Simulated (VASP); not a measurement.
# CdSe in VASP: notebook, part 2 of 2

VASP 6.6.1.

## (3) Single point, PBE

INCAR reads:

```
  PREC = Accurate
  ENCUT = 400
  EDIFF = 1E-6
  ISMEAR = 0
  SIGMA = 0.03
  LREAL = F
  LASPH = T
  NELM = 120
  ALGO = Normal
  ISIF = 2
  LWAVE = F
  LCHARG = F
  GGA = PE
  NBANDS = 96
  GGA_COMPAT = F
```

KPOINTS reads:

```
regular mesh
0
Gamma
  6 6 1
```

POSCAR reads:

```
CdSe
1.0
    4.3815181346      0.0000000000      0.0000000000
   -2.1907590673      3.7945060241      0.0000000000
    0.0000000000      0.0000000000     32.1974521669
Cd Se
9 9
Direct
    0.0000000000      0.0000000000      0.0000000000
    0.3333330000      0.6666670000      0.1111111181
    0.6666670000      0.3333330000      0.2222222047
    0.0000000000      0.0000000000      0.3333333228
    0.3333330000      0.6666670000      0.4444444409
    0.6666670000      0.3333330000      0.5555555275
    0.0000000000      0.0000000000      0.6666666456
    0.3333330000      0.6666670000      0.7777777322
    0.6666670000      0.3333330000      0.8888888503
    0.0000000000      0.0000000000      0.0833333149
    0.3333330000      0.6666670000      0.1944444331
    0.6666670000      0.3333330000      0.3055555512
    0.0000000000      0.0000000000      0.4166666377
    0.3333330000      0.6666670000      0.5277777559
    0.6666670000      0.3333330000      0.6388888740
    0.0000000000      0.0000000000      0.7499999606
    0.3333330000      0.6666670000      0.8611110787
    0.6666670000      0.3333330000      0.9722221968
```

Potentials or basis: VASP PAW PBE potentials, release 64 (Cd, Se).

On the command line:

```bash
$ cat potpaw_PBE.64/Cd/POTCAR potpaw_PBE.64/Se/POTCAR > POTCAR
$ mpirun -np 1 vasp_std > vasp.out
```

OUTCAR:

```text
PREC = Accurate
   ENCUT = 400
   EDIFF = 1E-6
   ISMEAR = 0
   LREAL = F
   LASPH = T
   NELM = 120
   ISIF = 2
   GGA = PE

 ion  position               nearest neighbor table
   1  0.000  0.000  0.000-  18 2.68  10 2.68  18 2.68  18 2.68
   2  0.333  0.667  0.111-  10 2.68  11 2.68  10 2.68  10 2.68
   3  0.667  0.333  0.222-  11 2.68  11 2.68  12 2.68  11 2.68
   4  0.000  0.000  0.333-  12 2.68  13 2.68  12 2.68  12 2.68
   5  0.333  0.667  0.444-  13 2.68  14 2.68  13 2.68  13 2.68
   6  0.667  0.333  0.556-  14 2.68  14 2.68  15 2.68  14 2.68
[... 10 lines left out ...]
  17  0.333  0.667  0.861-   9 2.68   9 2.68   8 2.68   9 2.68
  18  0.667  0.333  0.972-   1 2.68   9 2.68   1 2.68   1 2.68

  LATTYP: Found a hexagonal cell.
 ALAT       =     4.3815181346
 C/A-ratio  =     7.3484694523

  Lattice vectors:

 A1 = (   4.3815181346,   0.0000000000,   0.0000000000)
 A2 = (  -2.1907590673,   3.7945060241,   0.0000000000)
 A3 = (   0.0000000000,   0.0000000000,  32.1974521669)

Analysis of symmetry for initial positions (statically):
=====================================================================
 Subroutine PRICEL returns following result:

  LATTYP: Found a face centered cubic cell.
 ALAT       =     6.1964006917

  Lattice vectors:

 A1 = (   2.1907568765,  -1.2648340765,   3.5774949102)
 A2 = (  -0.0000021908,   2.5296719476,   3.5774949102)
 A3 = (  -2.1907546858,  -1.2648378710,   3.5774938960)

   9 primitive cells build up your supercell.

 Routine SETGRP: Setting up the symmetry group for a
 hexagonal supercell.

 Subroutine GETGRP returns: Found  6 space group operations
 (whereof  6 operations were pure point group operations)
 out of a pool of 24 trial point group operations.

The static configuration has the point symmetry C_3v.

Analysis of symmetry for dynamics (positions and initial velocities):
=====================================================================
 Subroutine PRICEL returns following result:

  LATTYP: Found a face centered cubic cell.
 ALAT       =     6.1964006917

  Lattice vectors:

 A1 = (   2.1907568765,  -1.2648340765,   3.5774949102)
 A2 = (  -0.0000021908,   2.5296719476,   3.5774949102)
 A3 = (  -2.1907546858,  -1.2648378710,   3.5774938960)

   9 primitive cells build up your supercell.

 Routine SETGRP: Setting up the symmetry group for a
 hexagonal supercell.

 Subroutine GETGRP returns: Found  6 space group operations
 (whereof  6 operations were pure point group operations)
 out of a pool of 24 trial point group operations.

The dynamic configuration has the point symmetry C_3v.

 Subroutine INISYM returns: Found  6 space group operations
 (whereof  6 operations are pure point group operations),
 and found     9 'primitive' translations

----------------------------------------------------------------------------------------

                                     Primitive cell

  volume of cell :      59.4783

  direct lattice vectors                    reciprocal lattice vectors
     2.190756877 -1.264834077  3.577494910     0.228231831 -0.131769206  0.093175077
[... 43 lines left out ...]
  0.000000  0.000000  0.000000      1.000000
  0.166667 -0.000000  0.000000      6.000000
  0.333333 -0.000000  0.000000      6.000000
  0.500000 -0.000000  0.000000      3.000000
  0.166667  0.166667  0.000000      6.000000
  0.333333  0.166667  0.000000     12.000000
  0.333333  0.333333  0.000000      2.000000
   k-points           NKPTS =      7   k-points in BZ     NKDIM =      7   number of bands    NBANDS=     96
   number of dos      NEDOS =    301   number of ions     NIONS =     18
   total plane-waves  NPLWV = 189000
   dimension x,y,z NGX =    30 NGY =   30 NGZ =  210
   dimension x,y,z NGXF=    60 NGYF=   60 NGZF=  420
   ions per type =               9   9
   NGX,Y,Z   is equivalent  to a cutoff of  11.38, 11.38, 10.84 a.u.
   NGXF,Y,Z  is equivalent  to a cutoff of  22.77, 22.77, 21.69 a.u.
 SYSTEM =  unknown system
   PREC   = accura    normal or accurate (medium, high low for compatibility)
   ISTART =      0    job   : 0-new  1-cont  2-samecut
   ICHARG =      2    charge: 1-file 2-atom 10-const
   ISPIN  =      1    spin polarized calculation?
   LNONCOLLINEAR =      F non collinear calculations
   LSORBIT =      F    spin-orbit coupling
   LASPH  =      T    aspherical Exc in radial PAW
   ENCUT  =  400.0 eV  29.40 Ry    5.42 a.u.   7.15  7.15 52.51*2*pi/ulx,y,z
   NELM   =    120;   NELMIN=  2; NELMDL= -5     # of ELM steps
   EDIFF  = 0.1E-05   stopping-criterion for ELM
   LREAL  =      F    real-space projection
   EDIFFG = 0.1E-04   stopping-criterion for IOM
   NSW    =      0    number of steps for IOM
   IBRION =     -1    ionic relax: 0-MD 1-quasi-New 2-CG
   NFREE  =      0    steps in history (QN), initial steepest desc. (CG)
   ISIF   =      2    stress and relaxation
   ISYM   =      2    0-nonsym 1-usesym 2-fastsym
   POTIM  = 0.5000    time-step for ionic-motion
   TEBEG  =    0.0;   TEEND  =   0.0 temperature during run
   PSTRESS=    0.0 pullay stress
   NELECT =     162.0000    total number of electrons
   NUPDOWN=      -1.0000    fix difference up-down
   EMIN   =  10.00;   EMAX   =-10.00  energy-range for DOS
   EFERMI =   0.00;   METHOD = LEGACY
   ISMEAR =     0;   SIGMA  =   0.03  broadening in eV -4-tet -1-fermi 0-gaus
   EFERMI_NEDOS =   21; number of points for ismear=-14 and -15
   IALGO  =     38    algorithm
   IMIX   =      4    mixing-type and parameters
     AMIX     =   0.40;   BMIX     =  1.00
     AMIX_MAG =   1.60;   BMIX_MAG =  1.00
  volume/ion in A,a.u.               =      29.74       200.69
  Fermi-wavevector in a.u.,A,eV,Ry     =   1.099122  2.077040 16.436790  1.208070
  Thomas-Fermi vector in A             =   2.235512
   LORBIT       =      0    0 simple, 1 ext, 2 COOP (PROOUT), +10 PAW based schemes
   GGA     = PE    functional components
   LHFCALC =     F    Hartree Fock is set to
   AEXX    =    0.0000 exact exchange contribution
   IVDW    =     0    specifies the selected vdW correction
   LEPSILON=     F    determine dielectric tensor
   LRPA    =     F    only Hartree local field effects (RPA)
 non-spin polarized calculation
 Gauss-broadening in eV      SIGMA  =   0.03
  energy-cutoff  :      400.00
  volume of cell :      535.31
 maximum number of plane-waves:      9756
 NGX is ok and might be reduce to    30
   NGX = 15   NGY = 15   NGZ =105

 number of electron     161.9999950 magnetization

 Free energy of the ion-electron system (eV)
  ---------------------------------------------------
  ext. energy  EPLUGINS =         0.00000000
  ---------------------------------------------------
  free energy    TOTEN  =       -49.45543597 eV

  energy without entropy =      -49.45543597  energy(sigma->0) =      -49.45543597

 E-fermi :   0.6811     XC(G=0):  -8.6336

 val. band max:        0.5172068848   @ k =   0.0000   0.0000   0.0000
 cond. band min:       1.0075991724   @ k =   0.0000   0.0000   0.0000
 fundamental gap:      0.4903922876
 Fermi energy:         0.6810978953

 k-point     1 :       0.0000    0.0000    0.0000
  band No.  band energies     occupation
      1     -11.7797      2.00000
      2     -11.7422      2.00000
      3     -11.7422      2.00000
      4     -11.6464      2.00000
      5     -11.6464      2.00000
      6     -11.5363      2.00000
[... 661 lines left out ...]
     92       5.9146      0.00000
     93       5.9146      0.00000
 [bands above 93 left out]

------------------------ aborting loop because EDIFF is reached ----------------------------------------

  FORCE on cell =-STRESS in cart. coord.  units (eV):
  Direction    XX          YY          ZZ          XY          YZ          ZX
  --------------------------------------------------------------------------------------
  -------------------------------------------------------------------------------------
  Total       -0.3880032     -0.3880032     -0.4793478     -0.0000000      0.0000000      0.0000000
  in kB       -1.1613003     -1.1613003     -1.4346961     -0.0000000      0.0000000      0.0000000
  external PRESSURE =      -1.2524322 kB  Pullay stress =       0.0000000 kB

 VOLUME and BASIS-vectors are now :
 -----------------------------------------------------------------------------
  energy-cutoff  :      400.00
  volume of cell :      535.31
      direct lattice vectors                 reciprocal lattice vectors
     4.381518135  0.000000000  0.000000000     0.228231396  0.131769457  0.000000000
    -2.190759067  3.794506024  0.000000000     0.000000000  0.263538915  0.000000000
     0.000000000  0.000000000 32.197452167     0.000000000  0.000000000  0.031058358

 POSITION                                       TOTAL-FORCE (eV/Angst)
 -----------------------------------------------------------------------------------
      0.00000      0.00000      0.00000        -0.000000     -0.000000      0.001079
     -0.00000      2.52967      3.57749        -0.000000     -0.000000      0.001079
      2.19076      1.26483      7.15499        -0.000000      0.000000      0.001079
      0.00000      0.00000     10.73248        -0.000000     -0.000000      0.001079
     -0.00000      2.52967     14.30998        -0.000000     -0.000000      0.001079
      2.19076      1.26483     17.88747        -0.000000      0.000000      0.001079
[... 10 lines left out ...]
     -0.00000      2.52967     27.72558         0.000000      0.000000     -0.001079
      2.19076      1.26483     31.30308         0.000000      0.000000     -0.001079
 -----------------------------------------------------------------------------------
    total drift:                               -0.000004     -0.000002     -0.000033

  FREE ENERGIE OF THE ION-ELECTRON SYSTEM (eV)
  ---------------------------------------------------
  free  energy   TOTEN  =       -49.4554359681 eV

  energy  without entropy=      -49.4554359681  energy(sigma->0) =      -49.45543597
```

Run time: 12 min. Hardware: 1 thread of AMD EPYC 9755, shared host; peak memory 0.47 GiB.

What came out:

- Free energy: -49.4554 eV
- Pressure: -0.1 GPa
- Band gap on the k mesh: 0.49 eV

Caveat: semilocal functionals underestimate gaps, and a narrow one can read as zero.
